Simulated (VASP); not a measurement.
Input of a VASP 6.6.1 run:

The input INCAR:

```
SYSTEM = Hg
ALGO     = Normal         ! electronic algorithm
EDIFF    = 1E-6           ! SCF threshold, eV
EDIFFG   = -0.005         ! ionic threshold
ENCUT    = 600            ! plane-wave cutoff, eV
GGA      = PE             ! functional
IBRION   = 2              ! ionic algorithm
ISIF     = 4              ! what is computed and relaxed
ISMEAR   = -1             ! smearing method
LASPH    = .TRUE.         ! aspherical terms in the spheres
LCHARG   = .FALSE.        ! write CHGCAR
LREAL    = .FALSE.        ! projectors in reciprocal space
LWAVE    = .FALSE.        ! write WAVECAR
NELM     = 80             ! most SCF steps
NSW      = 50             ! ionic steps
PREC     = Accurate       ! precision mode
SIGMA    = 0.1            ! smearing width, eV
```

File KPOINTS:

```
k-points
0
G
  14 14 14
  0 0 0
```

The input POSCAR:

```
Hg
1.0
   -2.2156588361      2.2156588361      1.1798431687
    2.2156588361     -2.2156588361      1.1798431687
    2.2156588361      2.2156588361     -1.1798431687
Hg
2
Direct
   -0.3750000000     -0.1250000000     -0.2500000000
    0.3750000000      0.1250000000      0.2500000000
```

Potentials or basis: VASP PAW PBE potentials, release 64 (Hg).

Run with:

```sh
$ cat potpaw_PBE.64/Hg/POTCAR > POTCAR
$ mpirun -np 1 vasp_std > vasp.out
```

Question: What does it give for the band gap on the k mesh?

Answer: Zero (bands 12 and 13 overlap by 6.82 eV).

Step by step:
```
step  energy change (eV)  largest force (eV/Å)  pressure (GPa)  volume (Å³)
   1              0.0000                0.0000          374.51        23.17
   2              0.2781                0.0000          382.92        23.17
   3             -0.0287                0.0000          374.23        23.17
   4             -0.0287                0.0000          374.24        23.17
   5             -0.0287                0.0000          374.25        23.17
   6             -0.0287                0.0000          374.21        23.17
   7             -0.0287                0.0000          374.24        23.17
```

Caveat: spin-orbit coupling is left out, which moves the levels of the heavy elements.

Run time: the PBE cell relaxation behind this (2 atoms in its input) needed 4.3 min (wall time) on one MPI rank of AMD EPYC 9R14 (Zen 4). The host was shared with other jobs.
